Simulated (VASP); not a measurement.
# Fe (Im-3m) in VASP: single point with PBE

Aim: the single point of Fe with PBE.

All numbers are computed with VASP 6.6.1; they aren't measurements. Logs are shortened: lines on timing, memory, paths and dates and some standing lists are left out, and cuts for length are marked.

## (1) The cell of the first run

The structure is cubic, space group Im-3m (No. 229). Conventional cell: a = 2.845 Å, b = 2.845 Å, c = 2.845 Å, α = 90.00°, β = 90.00°, γ = 90.00°. Fe (site symmetry m-3m) has 14 Fe at 2.46 to 2.85 Å within 3.3 Å.

## (2) Single point, PBE, non-collinear spin, typed start, spin-orbit coupling

Input file INCAR:

```
SYSTEM = Fe
PREC     = Accurate       ! precision mode
ENCUT    = 600            ! plane-wave cutoff, eV
EDIFF    = 1E-6           ! SCF threshold, eV
ISMEAR   = 0              ! smearing method
SIGMA    = 0.1            ! smearing width, eV
LREAL    = .FALSE.        ! projectors in reciprocal space
LASPH    = .TRUE.         ! aspherical terms in the spheres
NELM     = 200            ! most SCF steps
ALGO     = Normal         ! electronic algorithm
ISIF     = 2              ! what is computed and relaxed
LWAVE    = .FALSE.        ! write WAVECAR
LCHARG   = .FALSE.        ! write CHGCAR
LNONCOLLINEAR= .TRUE.         ! non-collinear magnetism
MAGMOM   = 0 0 2.2        ! initial moments
LORBIT   = 11             ! projections on sites
LSORBIT  = .TRUE.         ! spin-orbit coupling
GGA_COMPAT= .FALSE.      
LORBMOM  = .TRUE.       
LMAXMIX  = 4              ! l up to which the mixer works
GGA      = PE             ! functional
NBANDS   = 19             ! bands
```

Input file KPOINTS:

```
Automatic mesh
0
G
  5 5 5
  0 0 0
```

Input file POSCAR:

```
Fe
1.0
   -1.4225000000      1.4225000000      1.4225000000
    1.4225000000     -1.4225000000      1.4225000000
    1.4225000000      1.4225000000     -1.4225000000
Fe
1
Direct
    0.0000000000      0.0000000000      0.0000000000
```

Potentials or basis: VASP PAW PBE potentials, release 64 (Fe).

Started as:

```
cat potpaw_PBE.64/Fe/POTCAR > POTCAR
mpirun -np 1 vasp_ncl > vasp.out
```

OUTCAR:

```text
SYSTEM = Fe
   PREC = Accurate
   ENCUT = 600
   EDIFF = 1E-6
   ISMEAR = 0
   LREAL = .FALSE.
   LASPH = .TRUE.
   NELM = 200
   ISIF = 2
   LNONCOLLINEAR = .TRUE.
   LORBIT = 11
   LSORBIT = .TRUE.
   GGA = PE

 ion  position               nearest neighbor table
   1  0.000  0.000  0.000-

  LATTYP: Found a body centered cubic cell.
 ALAT       =     2.8450000000

  Lattice vectors:

 A1 = (  -1.4225000000,   1.4225000000,   1.4225000000)
 A2 = (   1.4225000000,  -1.4225000000,   1.4225000000)
 A3 = (   1.4225000000,   1.4225000000,  -1.4225000000)

Analysis of symmetry for initial positions (statically):
=====================================================================
 Subroutine PRICEL returns:
 Original cell was already a primitive cell.

 Routine SETGRP: Setting up the symmetry group for a
 body centered cubic supercell.

 Subroutine GETGRP returns: Found 48 space group operations
 (whereof 48 operations were pure point group operations)
 out of a pool of 48 trial point group operations.

The static configuration has the point symmetry O_h .

Analysis of symmetry for dynamics (positions and initial velocities):
=====================================================================
 Subroutine PRICEL returns:
 Original cell was already a primitive cell.

 Routine SETGRP: Setting up the symmetry group for a
 body centered cubic supercell.

 Subroutine GETGRP returns: Found 48 space group operations
 (whereof 48 operations were pure point group operations)
 out of a pool of 48 trial point group operations.

The dynamic configuration has the point symmetry O_h .

Analysis of structural, dynamic, and magnetic symmetry:
=====================================================================
 Subroutine PRICEL returns:
 Original cell was already a primitive cell.

 Routine SETGRP: Setting up the symmetry group for a
 body centered cubic supercell.

 Subroutine GETGRP returns: Found  8 space group operations
 (whereof  8 operations were pure point group operations)
 out of a pool of 48 trial point group operations.

The overall configuration has the point symmetry C_4h.

 Subroutine INISYM returns: Found  8 space group operations
[... 141 lines left out ...]

 E-fermi :   5.5906     XC(G=0): -13.0582

 val. band max:        5.5725901559   @ k =  -0.2000   0.2000   0.2000
 cond. band min:       5.6203782114   @ k =  -0.2000   0.2000   0.4000
 fundamental gap:      0.0477880555
 Fermi energy:         5.5905953192

 k-point     1 :       0.0000    0.0000    0.0000
  band No.  band energies     occupation
      1      -2.6794      1.00000
      2      -2.5004      1.00000
      3       3.3722      1.00000
      4       3.4005      1.00000
      5       3.4305      1.00000
      6       4.5065      1.00000
[... 439 lines left out ...]
      6       5.2189      1.00000
[... 11 lines left out ...]
     18      22.3556      0.00000
     19      23.1527      0.00000

------------------------ aborting loop because EDIFF is reached ----------------------------------------

  FORCE on cell =-STRESS in cart. coord.  units (eV):
  Direction    XX          YY          ZZ          XY          YZ          ZX
  --------------------------------------------------------------------------------------
  -------------------------------------------------------------------------------------
  Total       -0.3878223     -0.3878223     -0.3893947     -0.0000008     -0.0000000      0.0000000
  in kB      -53.9667819    -53.9667819    -54.1855955     -0.0001159     -0.0000000      0.0000000
  external PRESSURE =     -54.0397198 kB  Pullay stress =       0.0000000 kB

 VOLUME and BASIS-vectors are now :
 -----------------------------------------------------------------------------
  energy-cutoff  :      600.00
  volume of cell :       11.51
      direct lattice vectors                 reciprocal lattice vectors
    -1.422500000  1.422500000  1.422500000     0.000000000  0.351493849  0.351493849
     1.422500000 -1.422500000  1.422500000     0.351493849  0.000000000  0.351493849
     1.422500000  1.422500000 -1.422500000     0.351493849  0.351493849  0.000000000

 POSITION                                       TOTAL-FORCE (eV/Angst)
 -----------------------------------------------------------------------------------
      0.00000      0.00000      0.00000         0.000000     -0.000000     -0.000000
 -----------------------------------------------------------------------------------
    total drift:                                0.000000     -0.000000      0.000000

  FREE ENERGIE OF THE ION-ELECTRON SYSTEM (eV)
  ---------------------------------------------------
  free  energy   TOTEN  =        -8.2005112487 eV

  energy  without entropy=       -8.1923423167  energy(sigma->0) =       -8.19642678

 orbital moment (x)

 # of ion     p       d       tot
 ----------------------------------------
  1         0.000  -0.000  -0.000
 ----------------------------------------
            0.000  -0.000  -0.000

 orbital moment (y)

 # of ion     p       d       tot
 ----------------------------------------
  1         0.000  -0.000  -0.000
 ----------------------------------------
            0.000  -0.000  -0.000

 orbital moment (z)

 # of ion     p       d       tot
 ----------------------------------------
  1         0.000   0.051   0.051
 ----------------------------------------
            0.000   0.051   0.051

 Spin-Orbit-Coupling matrix elements

 Ion:    1  E_soc:     -0.0131010
 l=   1
     0.0000000    -0.0003365    -0.0003145
    -0.0003365     0.0000000    -0.0003365
    -0.0003145    -0.0003365     0.0000000
 l=   2
     0.0000000    -0.0004623     0.0000000    -0.0004623    -0.0013532
    -0.0004623     0.0000000    -0.0010498    -0.0004798    -0.0003530
     0.0000000    -0.0010498     0.0000000    -0.0010498     0.0000000
    -0.0004623    -0.0004798    -0.0010498     0.0000000    -0.0003530
    -0.0013532    -0.0003530     0.0000000    -0.0003530     0.0000000
 l=   3
     0.0000000     0.0000000     0.0000000     0.0000000     0.0000000     0.0000000     0.0000000
     0.0000000     0.0000000     0.0000000     0.0000000     0.0000000     0.0000000     0.0000000
     0.0000000     0.0000000     0.0000000     0.0000000     0.0000000     0.0000000     0.0000000
     0.0000000     0.0000000     0.0000000     0.0000000     0.0000000     0.0000000     0.0000000
     0.0000000     0.0000000     0.0000000     0.0000000     0.0000000     0.0000000     0.0000000
     0.0000000     0.0000000     0.0000000     0.0000000     0.0000000     0.0000000     0.0000000
     0.0000000     0.0000000     0.0000000     0.0000000     0.0000000     0.0000000     0.0000000

 total charge

# of ion       s       p       d       tot
------------------------------------------
    1        0.481   0.546   6.205   7.233

 magnetization (x)

# of ion       s       p       d       tot
------------------------------------------
    1       -0.000   0.000   0.000   0.000

 magnetization (y)

# of ion       s       p       d       tot
------------------------------------------
    1        0.000   0.000   0.000   0.000

 magnetization (z)

# of ion       s       p       d       tot
------------------------------------------
    1       -0.013  -0.050   2.093   2.030
```

OSZICAR:

```text
N       E                     dE             d eps       ncg     rms          rms(c)
[... 36 lines left out ...]
DAV:  37    -0.820051568207E+01    0.54878E-06   -0.70675E-05   816   0.116E-01    0.405E-03
DAV:  38    -0.820051675812E+01   -0.10760E-05   -0.73674E-05   830   0.103E-01    0.538E-03
DAV:  39    -0.820051456326E+01    0.21949E-05   -0.32358E-05   816   0.793E-02    0.318E-03
DAV:  40    -0.820051212470E+01    0.24386E-05   -0.35855E-05   830   0.800E-02    0.175E-03
DAV:  41    -0.820051179947E+01    0.32523E-06   -0.20107E-05   813   0.676E-02    0.201E-03
DAV:  42    -0.820051152131E+01    0.27816E-06   -0.12630E-05   816   0.535E-02    0.173E-03
DAV:  43    -0.820051124872E+01    0.27259E-06   -0.70716E-06   830   0.365E-02
   1 F= -.82005112E+01 E0= -.81964268E+01  d E =-.816893E-02  mag=     0.0000     0.0000     2.0303
```

stdout:

```text
POSCAR found type information on POSCAR Fe
 POSCAR found :  1 types and       1 ions
 scaLAPACK will be used
 LDA part: xc-table for (Slater+PW92), standard interpolation
 POSCAR, INCAR and KPOINTS ok, starting setup
 FFT: planning ... GRIDC
 FFT: planning ... GRID_SOFT
 FFT: planning ... GRID
 WAVECAR not read
 entering main loop
```

Run time: 92 s. Hardware: 1 thread of Intel Xeon 8481C, shared host; peak memory 0.16 GiB.

What came out:

```
Free energy                                           : -8.2005 eV
Pressure                                              : -5.4 GPa
Net moment                                            : 2.03 μB per cell
Valence electrons inside the program's atomic spheres : Fe 7.23
```

Moments on the atoms (μB; x, y, z):
```
Fe  0.00 0.00 2.03
```

Caveat: the k points lie up to 0.62 Å⁻¹ apart.
